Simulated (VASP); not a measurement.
# AlGa3Sb2 (P-3m1) in VASP: further runs

Runs on AlGa3Sb2. Level: PBE. Tasks: single point.

All numbers are computed with VASP 6.6.1; they aren't measurements. Logs are shortened: lines on timing, memory, paths and dates and some standing lists are left out, and cuts for length are marked.

### 1 The cell of the first run

The structure is trigonal, space group P-3m1 (No. 164). Conventional cell: a = 4.762 Å, b = 4.762 Å, c = 7.016 Å, α = 90.00°, β = 90.00°, γ = 120.00°. Al (site symmetry -3m) has 6 Sb at 3.04 Å and 8 Ga at 3.51 to 3.60 Å within 4.0 Å. Ga (site symmetry -3m) has 6 Ga at 2.99 Å and 2 Al at 3.51 Å and 6 Sb at 3.53 Å within 3.9 Å. Within 3.9 Å of Ga (site symmetry 3m) lie 5 Sb at 2.94 to 3.62 Å and 6 Ga at 2.99 to 3.63 Å and 3 Al at 3.60 Å. Sb (site symmetry 3m) has 8 Ga at 2.94 to 3.62 Å and 3 Al at 3.04 Å and 3 Sb at 3.77 Å within 3.9 Å.

The cell was generated, and may not be a known phase.

### 2 Single point, PBE

Contents of INCAR:

```
PREC     = Accurate       # precision mode
ENCUT    = 500            # plane-wave cutoff, eV
EDIFF    = 1E-6           # SCF threshold, eV
ISMEAR   = 0              # smearing method
SIGMA    = 0.2            # smearing width, eV
LREAL    = False          # projectors in reciprocal space
LASPH    = True           # aspherical terms in the spheres
NELM     = 120            # most SCF steps
ALGO     = Normal         # electronic algorithm
ISIF     = 2              # what is computed and relaxed
LWAVE    = False          # write WAVECAR
LCHARG   = True           # write CHGCAR
GGA      = PE             # functional
LELF     = True           # ELF
LVHAR    = True         
NBANDS   = 35             # bands
GGA_COMPAT= False
```

Contents of KPOINTS:

```
Automatic mesh
0
Gamma
  4 4 2
```

Contents of POSCAR:

```
AlGa3Sb2
1.0
    4.7620886435      0.0000000000      0.0000000000
   -2.3810443217      4.1240897403      0.0000000000
    0.0000000000      0.0000000000      7.0159753076
Al Ga Sb
1 3 2
Direct
    0.0000000000      0.0000000000      0.0000000000
    0.0000000000      0.0000000000      0.5000000000
    0.6666666667      0.3333333333      0.3309845166
    0.3333333333      0.6666666667      0.6690154834
    0.6666666667      0.3333333333      0.8156666935
    0.3333333333      0.6666666667      0.1843333065
```

Potentials or basis: VASP PAW PBE potentials, release 64 (Al, Ga_d, Sb).

The run is started by

```
$ cat potpaw_PBE.64/Al/POTCAR potpaw_PBE.64/Ga_d/POTCAR potpaw_PBE.64/Sb/POTCAR > POTCAR
$ mpirun -np 1 vasp_std > vasp.out
```

OUTCAR:

```text
PREC = Accurate
   ENCUT = 500
   EDIFF = 1E-6
   ISMEAR = 0
   LREAL = False
   LASPH = True
   NELM = 120
   ISIF = 2
   GGA = PE

 ion  position               nearest neighbor table
   1  0.000  0.000  0.000-   5 3.04   6 3.04   6 3.04   5 3.04   5 3.04   6 3.04
   2  0.000  0.000  0.500-
   3  0.667  0.333  0.331-   6 2.94   6 2.94   6 2.94
   4  0.333  0.667  0.669-   5 2.94   5 2.94   5 2.94
   5  0.667  0.333  0.816-   4 2.94   4 2.94   4 2.94   1 3.04   1 3.04   1 3.04   6 3.77   6 3.77
                             6 3.77
   6  0.333  0.667  0.184-   3 2.94   3 2.94   3 2.94   1 3.04   1 3.04   1 3.04   5 3.77   5 3.77
                             5 3.77

  LATTYP: Found a hexagonal cell.
 ALAT       =     4.7620886435
 C/A-ratio  =     1.4732979230

  Lattice vectors:

 A1 = (   4.7620886435,   0.0000000000,   0.0000000000)
 A2 = (  -2.3810443217,   4.1240897403,   0.0000000000)
 A3 = (   0.0000000000,   0.0000000000,   7.0159753076)

Analysis of symmetry for initial positions (statically):
=====================================================================
 Subroutine PRICEL returns:
 Original cell was already a primitive cell.

 Routine SETGRP: Setting up the symmetry group for a
 hexagonal supercell.

 Subroutine GETGRP returns: Found 12 space group operations
 (whereof 12 operations were pure point group operations)
 out of a pool of 24 trial point group operations.

The static configuration has the point symmetry D_3d.

Analysis of symmetry for dynamics (positions and initial velocities):
=====================================================================
 Subroutine PRICEL returns:
 Original cell was already a primitive cell.

 Routine SETGRP: Setting up the symmetry group for a
 hexagonal supercell.

 Subroutine GETGRP returns: Found 12 space group operations
 (whereof 12 operations were pure point group operations)
 out of a pool of 24 trial point group operations.

The dynamic configuration has the point symmetry D_3d.

 Subroutine INISYM returns: Found 12 space group operations
 (whereof 12 operations are pure point group operations),
 and found     1 'primitive' translations

[... 81 lines left out ...]
   LSORBIT =      F    spin-orbit coupling
   LASPH  =      T    aspherical Exc in radial PAW
   ENCUT  =  500.0 eV  36.75 Ry    6.06 a.u.   8.68  8.68 12.79*2*pi/ulx,y,z
   NELM   =    120;   NELMIN=  2; NELMDL= -5     # of ELM steps
   EDIFF  = 0.1E-05   stopping-criterion for ELM
   LREAL  =      F    real-space projection
   EDIFFG = 0.1E-04   stopping-criterion for IOM
   NSW    =      0    number of steps for IOM
   IBRION =     -1    ionic relax: 0-MD 1-quasi-New 2-CG
   NFREE  =      0    steps in history (QN), initial steepest desc. (CG)
   ISIF   =      2    stress and relaxation
   ISYM   =      2    0-nonsym 1-usesym 2-fastsym
   POTIM  = 0.5000    time-step for ionic-motion
   TEBEG  =    0.0;   TEEND  =   0.0 temperature during run
   PSTRESS=    0.0 pullay stress
   NELECT =      52.0000    total number of electrons
   NUPDOWN=      -1.0000    fix difference up-down
   EMIN   =  10.00;   EMAX   =-10.00  energy-range for DOS
   EFERMI =   0.00;   METHOD = LEGACY
   ISMEAR =     0;   SIGMA  =   0.20  broadening in eV -4-tet -1-fermi 0-gaus
   EFERMI_NEDOS =   21; number of points for ismear=-14 and -15
   IALGO  =     38    algorithm
   IMIX   =      4    mixing-type and parameters
     AMIX     =   0.40;   BMIX     =  1.00
     AMIX_MAG =   1.60;   BMIX_MAG =  1.00
  volume/ion in A,a.u.               =      22.96       154.97
  Fermi-wavevector in a.u.,A,eV,Ry     =   1.183054  2.235649 19.042957  1.399618
  Thomas-Fermi vector in A             =   2.319296
   LORBIT       =      0    0 simple, 1 ext, 2 COOP (PROOUT), +10 PAW based schemes
   GGA     = PE    functional components
   LHFCALC =     F    Hartree Fock is set to
   AEXX    =    0.0000 exact exchange contribution
   IVDW    =     0    specifies the selected vdW correction
   LEPSILON=     F    determine dielectric tensor
   LRPA    =     F    only Hartree local field effects (RPA)
 non-spin polarized calculation
 Gauss-broadening in eV      SIGMA  =   0.20
  energy-cutoff  :      500.00
  volume of cell :      137.79
 maximum number of plane-waves:      3506
 NGX is ok and might be reduce to    36

 number of electron      52.0000000 magnetization

 Free energy of the ion-electron system (eV)
  ---------------------------------------------------
  ext. energy  EPLUGINS =         0.00000000
  ---------------------------------------------------
  free energy    TOTEN  =       -19.99180110 eV

  energy without entropy =      -19.94447060  energy(sigma->0) =      -19.96813585

 E-fermi :   6.1981     XC(G=0): -10.1889

 val. band max:        6.1839076755   @ k =   0.0000   0.0000   0.5000
 cond. band min:       6.2344445047   @ k =   0.0000   0.0000   0.0000
 fundamental gap:      0.0505368292
 Fermi energy:         6.1980814245

 k-point     1 :       0.0000    0.0000    0.0000
  band No.  band energies     occupation
      1      -8.6973      2.00000
      2      -8.6973      2.00000
      3      -8.6545      2.00000
      4      -8.6545      2.00000
      5      -8.6058      2.00000
      6      -8.6015      2.00000
[... 293 lines left out ...]
     34      12.1208      0.00000
     35      12.1533      0.00000

------------------------ aborting loop because EDIFF is reached ----------------------------------------

  FORCE on cell =-STRESS in cart. coord.  units (eV):
  Direction    XX          YY          ZZ          XY          YZ          ZX
  --------------------------------------------------------------------------------------
  -------------------------------------------------------------------------------------
  Total       -0.1696612     -0.1696612     -0.1526654     -0.0000000      0.0000000     -0.0000000
  in kB       -1.9727836     -1.9727836     -1.7751598     -0.0000000      0.0000000     -0.0000000
  external PRESSURE =      -1.9069090 kB  Pullay stress =       0.0000000 kB

 VOLUME and BASIS-vectors are now :
 -----------------------------------------------------------------------------
  energy-cutoff  :      500.00
  volume of cell :      137.79
      direct lattice vectors                 reciprocal lattice vectors
     4.762088644  0.000000000  0.000000000     0.209991891  0.121238875  0.000000000
    -2.381044322  4.124089740  0.000000000     0.000000000  0.242477750  0.000000000
     0.000000000  0.000000000  7.015975308     0.000000000  0.000000000  0.142531859

 POSITION                                       TOTAL-FORCE (eV/Angst)
 -----------------------------------------------------------------------------------
      0.00000      0.00000      0.00000        -0.000000     -0.000000      0.000000
      0.00000      0.00000      3.50799        -0.000000     -0.000000      0.000000
      2.38104      1.37470      2.32218        -0.000000     -0.000000      0.013744
     -0.00000      2.74939      4.69380         0.000000      0.000000     -0.013744
      2.38104      1.37470      5.72270         0.000000     -0.000000      0.024704
     -0.00000      2.74939      1.29328        -0.000000     -0.000000     -0.024704
 -----------------------------------------------------------------------------------
    total drift:                                0.000000      0.000000      0.000000

  FREE ENERGIE OF THE ION-ELECTRON SYSTEM (eV)
  ---------------------------------------------------
  free  energy   TOTEN  =       -19.9918011038 eV

  energy  without entropy=      -19.9444706019  energy(sigma->0) =      -19.96813585
```

Wall time 67 s (1 thread of AMD EPYC (Zen 3), shared host); peak memory 0.22 GiB.

Results:

```
Free energy            : -19.9918 eV
Pressure               : -0.2 GPa
Largest force          : 0.025 eV/Å
Band gap on the k mesh : zero (bands 26 and 27 overlap by 1.21 eV)
```

Forces in eV/Å, atoms in the order of the input:
```
Al   0.000  0.000  0.000
Ga   0.000  0.000  0.000
Ga   0.000  0.000  0.014
Ga   0.000  0.000 -0.014
Sb   0.000  0.000  0.025
Sb   0.000  0.000 -0.025
```

Caveat: the k points lie up to 0.45 Å⁻¹ apart, too coarse for converged energies and pressures of a metal; spin-orbit coupling is left out, which moves the levels of the heavy elements.

### 3 Single point, PBE

This run uses another cell than the first one, of 23.11 Å³/atom.

Contents of INCAR:

```
SYSTEM = AlGa3Sb2
PREC = Accurate ; ENCUT = 500
EDIFF = 1E-6 ; ISMEAR = 0
SIGMA = 0.1 ; LREAL = .FALSE.
LASPH = .TRUE. ; NELM = 120
ALGO = Normal ; ISIF = 2
LWAVE = .FALSE. ; LCHARG = .TRUE.
GGA = PE ; LELF = .TRUE.
LVHAR = .TRUE. ; NBANDS = 35
GGA_COMPAT = .FALSE.
```

Contents of KPOINTS:

```
Automatic mesh
0
G
  6 6 2
  0 0 0
```

Contents of POSCAR:

```
AlGa3Sb2
1.0
    4.2294730661      0.0000000000      0.0000000000
   -2.1147365331      3.6628311199      0.0000000000
    0.0000000000      0.0000000000      8.9495489089
Al Ga Sb
1 3 2
Direct
    0.0000000000      0.0000000000      0.0000000000
    0.6666666667      0.3333333333      0.3399155764
    0.3333333333      0.6666666667      0.6600844236
    0.0000000000      0.0000000000      0.5000000000
    0.3333333333      0.6666666667      0.1801513253
    0.6666666667      0.3333333333      0.8198486747
```

Potentials or basis: VASP PAW PBE potentials, release 64 (Al, Ga_d, Sb).

The run is started by

```
$ cat potpaw_PBE.64/Al/POTCAR potpaw_PBE.64/Ga_d/POTCAR potpaw_PBE.64/Sb/POTCAR > POTCAR
$ mpirun -np 1 vasp_std > vasp.out
```

Wall time 36 s (1 thread of Intel Xeon 8481C, shared host); peak memory 0.28 GiB.

It converged, with:

* Free energy: -20.3196 eV
* Pressure: 0.2 GPa
* Largest force: 0.224 eV/Å
* Band gap on the k mesh: zero (bands 26 and 27 overlap by 2.89 eV)

Forces on the atoms (eV/Å):
```
Al   0.000  0.000  0.000
Ga   0.000  0.000  0.224
Ga   0.000  0.000 -0.224
Ga   0.000  0.000  0.000
Sb   0.000  0.000 -0.198
Sb   0.000  0.000  0.198
```

Stress tensor (GPa, compression positive):
```
-0.40  0.00  0.00
 0.00 -0.40  0.00
 0.00  0.00  1.35
```

Levels at points of the mesh, in eV from the Fermi level:
```
           k point  band 22  band 23  band 24  band 25  band 26  band 27  band 28  band 29  band 30  band 31
(0.00, 0.00, 0.00)    -0.50    -0.23    -0.23     0.80     1.19     1.19     1.35     2.39     2.52     2.69
(0.50, 0.00, 0.00)    -3.02    -2.61    -1.25    -1.10    -0.90     0.21     0.24     0.71     0.97     3.21
(0.00, 0.00, 0.50)    -0.38    -0.38    -0.33    -0.33     1.39     1.39     1.69     1.71     1.71     2.53
(0.50, 0.00, 0.50)    -3.34    -2.95    -2.32    -1.95    -0.92    -0.34     1.49     1.82     2.48     2.81
```

Caveat: spin-orbit coupling is left out, which moves the levels of the heavy elements.

The gap in the log of VASP goes by the Fermi energy; the results here count the filled bands.